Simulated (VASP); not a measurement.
A run of VASP 6.6.1 is set up as follows.

File INCAR:

```
SYSTEM = W2O
ALGO     = Normal         ! electronic algorithm
EDIFF    = 1E-6           ! SCF threshold, eV
ENCUT    = 600            ! plane-wave cutoff, eV
GGA      = PE             ! functional
GGA_COMPAT= .FALSE.      
ISIF     = 2              ! what is computed and relaxed
ISMEAR   = 0              ! smearing method
LASPH    = .TRUE.         ! aspherical terms in the spheres
LCHARG   = .FALSE.        ! write CHGCAR
LREAL    = .FALSE.        ! projectors in reciprocal space
LWAVE    = .FALSE.        ! write WAVECAR
NBANDS   = 43             ! bands
NELM     = 120            ! most SCF steps
PREC     = Accurate       ! precision mode
SIGMA    = 0.2            ! smearing width, eV
```

KPOINTS

```
k-points
0
G
  4 4 4
  0 0 0
```

Contents of POSCAR:

```
W2O
1.0
    4.4576358817      0.0000000000      0.0000000000
    0.0000000000      4.4576358817      0.0000000000
    0.0000000000      0.0000000000      4.4576358817
W O
4 2
Direct
    0.2500000000      0.2500000000      0.2500000000
    0.7500000000      0.7500000000      0.2500000000
    0.2500000000      0.7500000000      0.7500000000
    0.7500000000      0.2500000000      0.7500000000
    0.0000000000      0.0000000000      0.0000000000
    0.5000000000      0.5000000000      0.5000000000
```

Potentials or basis: VASP PAW PBE potentials, release 64 (W_sv, O).

Launch:

```console
$ cat potpaw_PBE.64/W_sv/POTCAR potpaw_PBE.64/O/POTCAR > POTCAR
$ mpirun -np 1 vasp_std > vasp.out
```

Q: What does it give for the pressure?

A: 1.1 GPa.

Q: What does it give for the band gap on the k mesh?

A: Zero (bands 34 and 35 overlap by 1.54 eV).

Caveat: spin-orbit coupling is left out, which moves the levels of the heavy elements.

Cost: the PBE single point behind this (6 atoms in its input) took 46 s (wall time) on one MPI rank of Intel Xeon 8481C. The host was shared, so the time is rough.
